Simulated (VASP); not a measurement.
Set up this calculation in VASP 6.6.1, as the native input.

- Task: single point
- Functional: PBE
- Potentials or basis: VASP PAW PBE potentials, release 64 (Mo_sv, S)
- Cutoff: 500 eV
- k mesh: 8 × 8 × 8
- Occupations: gaussian, width 0.01 eV
- Spin: no spin polarisation
- Dipole correction: no
- Further INCAR settings: ALGO = Normal; EDIFF = 1e-06; NBANDS = 20

The structure of MoS2 lies in POSCAR:

```
MoS2
1.0
    1.5875903435      0.9165957122      6.1939280070
   -1.5875903435      0.9165957122      6.1939280070
    0.0000000000     -1.8331914244      6.1939280070
Mo S
1 2
Direct
    0.0000965174      0.0000965174      0.0000965174
    0.2497906771      0.2497906771      0.2497906771
    0.4171128055      0.4171128055      0.4171128055
```

One way to write it, as run:

INCAR

```
SYSTEM = MoS2
ALGO     = Normal         ! electronic algorithm
EDIFF    = 1E-6           ! SCF threshold, eV
ENCUT    = 500            ! plane-wave cutoff, eV
GGA      = PE             ! functional
GGA_COMPAT= .FALSE.      
ISIF     = 2              ! what is computed and relaxed
ISMEAR   = 0              ! smearing method
LASPH    = .TRUE.         ! aspherical terms in the spheres
LCHARG   = .FALSE.        ! write CHGCAR
LREAL    = .FALSE.        ! projectors in reciprocal space
LWAVE    = .FALSE.        ! write WAVECAR
NBANDS   = 20             ! bands
NELM     = 120            ! most SCF steps
PREC     = Accurate       ! precision mode
SIGMA    = 0.01           ! smearing width, eV
```

KPOINTS

```
k-points
0
G
  8 8 8
  0 0 0
```

Potentials or basis: VASP PAW PBE potentials, release 64 (Mo_sv, S).

Command:

```bash
$ cat potpaw_PBE.64/Mo_sv/POTCAR potpaw_PBE.64/S/POTCAR > POTCAR
$ mpirun -np 1 vasp_std > vasp.out
```

Results of the run:

```json
{"Pressure": "2.3 GPa", "Largest force": "0.098 eV/Å", "Band gap on the k mesh": "1.06 eV (least direct gap 1.99 eV)"}
```

Wall time 2.8 min on 1 thread of Intel Xeon 8481C (shared host), peak memory 0.34 GiB.
